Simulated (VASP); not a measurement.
Runs of VASP 6.6.1 on Pt. The structure is that of space group Fm-3m (No. 225), or close to it. The cells are those of the table. 

| cell | k mesh | gap on the mesh (eV) | pressure (GPa) | moment (μB) |
| --- | --- | --- | --- | --- |
| a = 2.780 Å, angles 60.0°, 1 atom | 22 × 22 × 22 | none | 10.3 | 0.00 |
| a = 2.818 Å, angles 60.0°, 1 atom | 14 × 14 × 14 | none | (a) | 0.00 |
| a = 2.818 Å, angles 60.0°, 1 atom | 22 × 22 × 22 | none | (b) | 0.00 |
| a = 2.701 Å, angles 60.0°, 1 atom | 22 × 22 × 22 | none | 42.1 | 0.00 |
| a = 2.741 Å, angles 60.0°, 1 atom | 22 × 22 × 22 | none | 24.1 | 0.00 |

Alike in all rows: task single point; level revPBE; potentials or basis VASP PAW PBE potentials, release 64 (Pt); spin collinear; cutoff (eV) 520; smearing fermi-dirac 0.05 eV.

Task: Fill in the values left out.

Result: (a) -0.5; (b) -0.4.

Caveats: the PAW data sets were made with another functional, which shifts forces and pressure a little; spin-orbit coupling is left out, which moves the levels of the heavy elements; the cell stands under pressure (at least some runs).

A k mesh can miss the band edges, and the runs leave out spin-orbit coupling on Pt.

A gap of «none» marks levels without a gap at the run's occupations.

Timing: 5 timed runs behind this (revPBE single point) took 19 to 63 s of wall time each (median 54 s), on one MPI rank of Intel Xeon 6975P-C (Granite Rapids). Launch command: `mpirun -np 1 vasp_std > vasp.out`. The hosts were shared, so the times are rough.
